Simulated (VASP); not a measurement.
Here is a VASP 6.6.1 calculation.

POSCAR

```
BP
1.0
    3.2088510000      0.0000000000      0.0000000000
    1.6044255000      2.7789464830      0.0000000000
    1.6044255000      0.9263154943      2.6200158702
B P
1 1
Direct
    0.0000000000      0.0000000000      0.0000000000
    0.2500000000      0.2500000000      0.2500000000
```

Contents of INCAR.step1:

```
SYSTEM = BP
  PREC = Accurate
  ENCUT = 420
  EDIFF = 1E-5
  ISMEAR = 0
  SIGMA = 0.01
  LREAL = .FALSE.
  LASPH = .TRUE.
  NELM = 120
  ALGO = Normal
  ISIF = 2
  LWAVE = .TRUE.
  LCHARG = .FALSE.
  NBANDS = 11
  GGA = PE
  GGA_COMPAT = .FALSE.
```

INCAR.step2

```
SYSTEM = BP
  PREC = Accurate
  ENCUT = 420
  EDIFF = 1E-6
  ISMEAR = 0
  SIGMA = 0.01
  LREAL = .FALSE.
  LASPH = .TRUE.
  NELM = 120
  ALGO = Normal
  ISIF = 2
  LWAVE = .FALSE.
  LCHARG = .FALSE.
  GGA = PE
  LHFCALC = .TRUE.
  AEXX = 0.15
  PRECFOCK = Normal
  NBANDS = 11
  ISTART = 1
  GGA_COMPAT = .FALSE.
```

KPOINTS

```
regular mesh
0
G
  4 4 4
  0 0 0
```

Potentials or basis: VASP PAW PBE potentials, release 64 (B, P).

Launch:

```console
$ cat potpaw_PBE.64/B/POTCAR potpaw_PBE.64/P/POTCAR > POTCAR
$ cp INCAR.step1 INCAR
$ mpirun -np 1 vasp_std > vasp.out
$ cp INCAR.step2 INCAR
$ mpirun -np 1 vasp_std > vasp.out
```

**Question.** Predict the pressure.

**Answer.** 0.0 GPa.

**Question.** Predict the band gap on the k mesh.

**Answer.** 2.24 eV (least direct gap 4.43 eV).

Caveat: the k points lie up to 0.60 Å⁻¹ apart; the PAW data sets were made with another functional, which shifts forces and pressure a little. A k mesh can miss the band edges.

The VASP run behind this (2 atoms in its input) needed 62 s on one MPI rank of Intel Xeon 8481C. The host was shared with other jobs, which can slow a run.
